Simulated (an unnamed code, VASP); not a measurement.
**Two plane-wave programs on Be3ZnTe4**

INCAR

```
PREC = Accurate
ENCUT = 520
EDIFF = 1E-6
ISMEAR = 0
SIGMA = 0.1
LREAL = False
LASPH = True
NELM = 100
ALGO = Normal
ISIF = 2
LWAVE = False
LCHARG = False
GGA = PE
NBANDS = 31
```

File KPOINTS:

```
regular mesh
0
Gamma
  4 4 1
```

The input POSCAR:

```
Be3ZnTe4
1.0
    4.0849839000      0.0000000000      0.0000000000
    0.0000000000      4.0849839000      0.0000000000
    0.0000000000      0.0000000000     11.6567357000
Be Zn Te
3 1 4
Direct
    0.0000000000      0.0000000000      0.0000000000
    0.5000000000      0.5000000000      0.2395780000
    0.5000000000      0.5000000000      0.7604220000
    0.0000000000      0.0000000000      0.5000000000
    0.5000000000      0.0000000000      0.1196240000
    0.0000000000      0.5000000000      0.3577200000
    0.5000000000      0.0000000000      0.6422800000
    0.0000000000      0.5000000000      0.8803760000
```

Input for the unnamed code:

```yaml
crystal:
  lattice:
    - [4.0849839, 0.0, 0.0]
    - [0.0, 4.0849839, 0.0]
    - [0.0, 0.0, 11.6567357]
  atoms:
    - { symbol: Be, position: [0.0, 0.0, 0.0] }
    - { symbol: Be, position: [0.5, 0.5, 0.239578] }
    - { symbol: Be, position: [0.5, 0.5, 0.760422] }
    - { symbol: Zn, position: [0.0, 0.0, 0.5] }
    - { symbol: Te, position: [0.5, 0.0, 0.119624] }
    - { symbol: Te, position: [0.0, 0.5, 0.35772] }
    - { symbol: Te, position: [0.5, 0.0, 0.64228] }
    - { symbol: Te, position: [0.0, 0.5, 0.880376] }
basis:
  ecutwfc: 420
kpoints:
  mp_grid: { grid: [4, 4, 1] }
hamiltonian:
  xc: pbe
scf:
  occupations: { method: gaussian, width: 0.1 }
  lower_state_search: "off"
output:
  forces: true
  stress: true
  eigenvalues: true
```

Alike in both runs: task single point; functional PBE; k mesh 4 × 4 × 1; occupations gaussian, width 0.1 eV; no spin polarisation.

|  | VASP | unnamed code |
| --- | --- | --- |
| version | VASP 6.6.1 | unnamed code |
| potentials or method | VASP PAW PBE potentials, release 64 (Be, Zn, Te) | scalar-relativistic, plane waves, PAW |
| plane-wave cutoff (eV) | 520 | 420 |
| valence electrons in the cell | 42 | 82 |

```tsv
	VASP	unnamed code	unnamed code less VASP
gap on the k mesh at the Fermi level (eV)	1.96	1.97	+0.011
least direct gap on the mesh (eV)	1.96	1.97	+0.011
pressure (GPa)	0.3	0.2	-0.12
traceless stress, the component that is largest in VASP (GPa)	-0.42	-0.42	0.000
rms of the force components (eV/Å)	0.010	0.010	-0.0002
```

Atom by atom the forces differ by 0.000 eV/Å (rms over components). VASP's potentials hold 42 valence electrons a cell and the unnamed code's 82, so a difference there can come from the potentials and not from the codes.

The k mesh is coarse, so the values compare programs but aren't converged. Spin-orbit coupling is off throughout.

Cost of the runs:

|  | unnamed code | VASP |
| --- | --- | --- |
| wall time | 0.81 s | not given |
| run on | 4 threads | 1 core |
| processor | Intel Xeon 6975P-C (Granite Rapids) | Intel Xeon Platinum 8259CL (Skylake/Cascade Lake) |
| launch command | `dft run input.yaml --threads 4 --pin off --max-ram 8192MiB --backend cpu --events-out ev --progress --plain --runs-dir out` | `mpirun -np 1 vasp_std > vasp.out` |

Each time is that of a single run on a host shared with other jobs, which can slow it. A run may also have computed things that aren't shown. The unnamed code was a development build. These times show the scale of the cost.
